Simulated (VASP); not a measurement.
# SiH6O in VASP: a series of runs, part 2 of 3

VASP 6.6.1.

### Step 4. Single point, PBEsol

This run uses another cell than the first one, of 13.78 Å³/atom.

Contents of INCAR:

```
SYSTEM = SiH6O
PREC = Accurate
ENCUT = 520
EDIFF = 1E-6
ISMEAR = -1
SIGMA = 0.02
LREAL = .FALSE.
LASPH = .TRUE.
NELM = 120
ALGO = Normal
ISIF = 2
LWAVE = .FALSE.
LCHARG = .FALSE.
GGA = PS
NELECT = 36.0
NBANDS = 42
GGA_COMPAT = .FALSE.
```

Contents of KPOINTS:

```
Automatic mesh
0
G
  1 1 1
  0 0 0
```

Contents of POSCAR:

```
SiH6O
1.0
    6.9155650000      0.0000000000      0.0000000000
    0.0000000000      6.9155650000      0.0000000000
    0.0000000000      0.0000000000      6.9155650000
Si H O
3 18 3
Direct
    0.6697645095      0.8208729149     -0.0293974534
    0.2491914977      1.0515120601      0.9162519621
    0.4703592548      0.1855813661      0.3568616592
    0.5597951867      0.8270329322      0.2198663450
    0.9252027853      0.7649700350      0.1318475063
    0.6288134086      0.4883332020     -0.2062159780
    0.5690352126      1.0254693579     -0.2153114026
    0.0056828329      1.2549806126      1.0803889487
    0.3727967274      0.7313357622      1.0843076451
    0.1653805582      0.8973959467      0.6449364586
    0.6081643365      1.1764476221      0.9093689380
    0.2813363767     -0.0255799779      0.4395591683
    0.5030680790      0.3606791347      0.6969495623
    0.7350953971      0.1655830001      0.2204158301
    0.3927517130      0.4361321165      0.0738334467
    1.0665650601      0.6860466209      0.5048322154
    0.8133825653      0.6823159062      0.5037187851
    0.7745860244      0.0811502748      0.7088791733
    0.8672899467      0.0357454525      0.4727451770
    0.0872669117      0.4620880579      0.3414471558
   -0.0314363324      0.2828113104      0.4475990031
    0.9339367065      0.7574652252      0.5489500858
    0.8098253722      0.1552295438      0.5947597919
   -0.0049453660      0.3399577619      0.3225043796
```

Potentials or basis: VASP PAW PBE potentials, release 64 (Si, H, O).

On the command line:

```console
> cat potpaw_PBE.64/Si/POTCAR potpaw_PBE.64/H/POTCAR potpaw_PBE.64/O/POTCAR > POTCAR
> mpirun -np 1 vasp_gam > vasp.out
```

OUTCAR:

```text
SYSTEM = SiH6O
   PREC = Accurate
   ENCUT = 520
   EDIFF = 1E-6
   ISMEAR = -1
   LREAL = .FALSE.
   LASPH = .TRUE.
   NELM = 120
   ISIF = 2
   GGA = PS
   NELECT = 36.0

 ion  position               nearest neighbor table
   1  0.670  0.821  0.971-   4 1.88
   2  0.249  0.052  0.916-
   3  0.470  0.186  0.357-
   4  0.560  0.827  0.220-   1 1.88
   5  0.925  0.765  0.132-
   6  0.629  0.488  0.794-
   7  0.569  0.025  0.785-
   8  0.006  0.255  0.080-
   9  0.373  0.731  0.084-
  10  0.165  0.897  0.645-
  11  0.608  0.176  0.909-
  12  0.281  0.974  0.440-
  13  0.503  0.361  0.697-
  14  0.735  0.166  0.220-
  15  0.393  0.436  0.074-
  16  0.067  0.686  0.505-  22 1.09
  17  0.813  0.682  0.504-  22 1.03
  18  0.775  0.081  0.709-  23 0.97
  19  0.867  0.036  0.473-  23 1.25
  20  0.087  0.462  0.341-  24 1.07
  21  0.969  0.283  0.448-  24 0.97
  22  0.934  0.757  0.549-  17 1.03  16 1.09
  23  0.810  0.155  0.595-  18 0.97  19 1.25
  24  0.995  0.340  0.323-  21 0.97  20 1.07

  LATTYP: Found a simple cubic cell.
 ALAT       =     6.9155650000

  Lattice vectors:

 A1 = (   6.9155650000,   0.0000000000,   0.0000000000)
 A2 = (   0.0000000000,   6.9155650000,   0.0000000000)
 A3 = (   0.0000000000,   0.0000000000,   6.9155650000)

Analysis of symmetry for initial positions (statically):
=====================================================================
 Subroutine PRICEL returns:
 Original cell was already a primitive cell.

 Routine SETGRP: Setting up the symmetry group for a
 simple cubic supercell.

 Subroutine GETGRP returns: Found  1 space group operations
 (whereof  1 operations were pure point group operations)
 out of a pool of 48 trial point group operations.

The static configuration has the point symmetry C_1 .

[... 152 lines left out ...]
     AMIX_MAG =   1.60;   BMIX_MAG =  1.00
  volume/ion in A,a.u.               =      13.78        93.00
  Fermi-wavevector in a.u.,A,eV,Ry     =   0.781654  1.477112  8.312932  0.610983
  Thomas-Fermi vector in A             =   1.885216
   LORBIT       =      0    0 simple, 1 ext, 2 COOP (PROOUT), +10 PAW based schemes
   GGA     = PS    functional components
   LHFCALC =     F    Hartree Fock is set to
   AEXX    =    0.0000 exact exchange contribution
   IVDW    =     0    specifies the selected vdW correction
   LEPSILON=     F    determine dielectric tensor
   LRPA    =     F    only Hartree local field effects (RPA)
 non-spin polarized calculation
  energy-cutoff  :      520.00
  volume of cell :      330.74
 maximum number of plane-waves:      4463
 NGX is ok and might be reduce to    50
   NGX = 25   NGY = 25   NGZ = 25

 number of electron      35.9999998 magnetization

 Free energy of the ion-electron system (eV)
  ---------------------------------------------------
  ext. energy  EPLUGINS =         0.00000000
  ---------------------------------------------------
  free energy    TOTEN  =       -40.53810818 eV

  energy without entropy =      -40.47931417  energy(sigma->0) =      -40.50871118

 E-fermi :  -5.2332     XC(G=0):  -5.6263

 val. band max:       -5.2478885533   @ k =   0.0000   0.0000   0.0000
 cond. band min:      -5.2223783942   @ k =   0.0000   0.0000   0.0000
 fundamental gap:      0.0255101591
 Fermi energy:        -5.2331663282

 k-point     1 :       0.0000    0.0000    0.0000
  band No.  band energies     occupation
      1     -22.7179      2.00000
      2     -22.1421      2.00000
      3     -22.0046      2.00000
      4     -11.1818      2.00000
      5     -10.7274      2.00000
      6      -9.9403      2.00000
[... 22 lines left out ...]
     29      -0.2543      0.00000
     30       0.6661      0.00000
 [bands above 30 left out]

------------------------ aborting loop because EDIFF is reached ----------------------------------------

  FORCE on cell =-STRESS in cart. coord.  units (eV):
  Direction    XX          YY          ZZ          XY          YZ          ZX
  --------------------------------------------------------------------------------------
  -------------------------------------------------------------------------------------
  Total      -71.3636995    -69.1854526    -67.8169683     -1.0501281     -6.1410726     -3.2445319
  in kB     -345.7044223   -335.1524249   -328.5231289     -5.0870953    -29.7489615    -15.7173610
  external PRESSURE =    -336.4599920 kB  Pullay stress =       0.0000000 kB

 VOLUME and BASIS-vectors are now :
 -----------------------------------------------------------------------------
  energy-cutoff  :      520.00
  volume of cell :      330.74
      direct lattice vectors                 reciprocal lattice vectors
     6.915565000  0.000000000  0.000000000     0.144601345  0.000000000  0.000000000
     0.000000000  6.915565000  0.000000000     0.000000000  0.144601345  0.000000000
     0.000000000  0.000000000  6.915565000     0.000000000  0.000000000  0.144601345

 POSITION                                       TOTAL-FORCE (eV/Angst)
 -----------------------------------------------------------------------------------
      4.63180      5.67680      6.71227         1.524716     -0.537305      0.320481
      1.72330      0.35623      6.33640        -0.710879      0.045841     -1.010950
      3.25280      1.28340      2.46790         0.550930     -0.438033      1.216266
      3.87130      5.71940      1.52050        -1.827002     -1.190265     -0.766651
      6.39830      5.29020      0.91180        -0.596300     -0.200868     -0.807039
      4.34860      3.37710      5.48947        -0.495564     -1.121775     -0.686229
[... 16 lines left out ...]
      5.60040      1.07350      4.11310         1.022738     -1.109993     -4.500641
      6.88136      2.35100      2.23030         2.135114      1.464840     -4.392043
 -----------------------------------------------------------------------------------
    total drift:                                0.000708      0.001944     -0.000295

  FREE ENERGIE OF THE ION-ELECTRON SYSTEM (eV)
  ---------------------------------------------------
  free  energy   TOTEN  =       -40.5381081822 eV

  energy  without entropy=      -40.4793141684  energy(sigma->0) =      -40.50871118
```

It took 66 s on 1 thread of Intel Xeon 8481C, shared host; peak memory 0.4 GiB.

Results:

| Item | Value |
| --- | --- |
| Free energy | -40.5381 eV |
| Largest force | 5.098 eV/Å |

Forces in eV/Å, atoms in the order of the input:
```
Si   1.525 -0.537  0.320
Si  -0.711  0.046 -1.011
Si   0.551 -0.438  1.216
H   -1.827 -1.190 -0.767
H   -0.596 -0.201 -0.807
H   -0.496 -1.122 -0.686
H    0.058  0.732  1.571
H   -0.485  1.757  2.590
H    1.359  0.523  0.854
H   -0.274 -0.226 -0.672
H   -0.479 -1.319 -1.010
H    0.432  0.511  0.611
H    0.637  1.246  0.751
H   -0.709  0.708  0.262
H    0.023  0.388 -0.589
H   -2.058  0.398  0.696
H    0.157 -0.158  0.100
H    0.338 -0.681  0.906
H   -1.247  1.698  3.022
H   -1.353 -1.324 -0.589
H   -0.454 -0.814  2.329
O    2.450 -0.352 -0.206
O    1.023 -1.110 -4.501
O    2.135  1.465 -4.392
```

Levels at points of the mesh, in eV from the Fermi level:
| k point | band 14 | band 15 | band 16 | band 17 | band 18 | band 19 | band 20 | band 21 | band 22 | band 23 |
| --- | --- | --- | --- | --- | --- | --- | --- | --- | --- | --- |
| (0.00, 0.00, 0.00) | -0.52 | -0.40 | -0.22 | -0.06 | -0.01 | 0.01 | 0.87 | 1.37 | 1.57 | 2.28 |

Caveat: the k points lie up to 0.91 Å⁻¹ apart, too coarse for converged energies, forces and pressures; the cell carries a net charge on a neutralising background, which shifts energy and pressure; the cell is charged against a uniform background, so pressure and absolute levels hang on convention; the PAW data sets were made with another functional, which shifts forces and pressure a little.

[end of part 2 of 3]
